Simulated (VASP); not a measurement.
Wanted: the native input for a VASP 6.6.1 run.

| Property | Result |
| --- | --- |
| Task | relaxation of cell and atoms |
| Functional | PBE |
| Potentials or basis | VASP PAW PBE potentials, release 64 (Ge_d, As) |
| Cutoff | 500 eV |
| k mesh | 5 × 5 × 5 |
| Occupations | gaussian, width 0.2 eV |
| Spin | no spin polarisation |
| Dipole correction | no |
| Further INCAR settings | ALGO = Normal; EDIFF = 1e-07; IBRION = 2; EDIFFG = -0.08; NSW = 36; ISIF = 3 |

The structure of Ge2As lies in POSCAR:

```
Ge2As
1.0
    2.6853168400      1.5503684000      3.0464301600
   -2.6853168400      1.5503684000      3.0464301600
    0.0000000000     -3.1007368000      3.0464301600
Ge As
2 1
Direct
    0.1254635900      0.1254635900      0.1254635900
    0.8745364100      0.8745364100      0.8745364100
    0.5000000000      0.5000000000      0.5000000000
```

The cell was generated, and may not be a known phase.

These files were run (other wordings do the same):

INCAR

```
  ALGO = Normal
  EDIFF = 1E-7
  EDIFFG = -0.08
  ENCUT = 500
  GGA = PE
  GGA_COMPAT = False
  IBRION = 2
  ISIF = 3
  ISMEAR = 0
  LASPH = True
  LCHARG = False
  LREAL = False
  LWAVE = False
  NELM = 120
  NELMIN = 4
  NSW = 36
  PREC = Accurate
  SIGMA = 0.2
```

KPOINTS

```
k-points
0
Gamma
  5 5 5
```

Potentials or basis: VASP PAW PBE potentials, release 64 (Ge_d, As).

The run is started by

```sh
$ cat potpaw_PBE.64/Ge_d/POTCAR potpaw_PBE.64/As/POTCAR > POTCAR
$ mpirun -np 1 vasp_std > vasp.out
```

Results of the run:

* Relaxed volume: 19.48 Å³/atom
* Relaxed cell: a = 3.951 Å, b = 3.951 Å, c = 3.951 Å, α = 78.54°, β = 78.54°, γ = 78.54°
* Space group after relaxing (to 0.1 Å): R-3m (No. 166)
* Energy gained by relaxing: 477.0 meV/atom
* Ionic steps: 17
* Pressure after relaxing: 0.3 GPa
* Largest force after relaxing: 0.045 eV/Å
* Band gap on the k mesh: zero (an odd number of electrons rules out a gap without spin polarisation)

Caveat: the volume moved by over 15 % at a fixed basis, so the end points are rough; an odd number of electrons without spin polarisation forces a metal; a magnetic or distorted state may lie lower; the relaxation stopped at a loose force limit of 0.08 eV/Å, so its end isn't a converged minimum.

It took 2.9 min on 1 thread of Intel Xeon 8481C (shared host), peak memory 0.2 GiB.
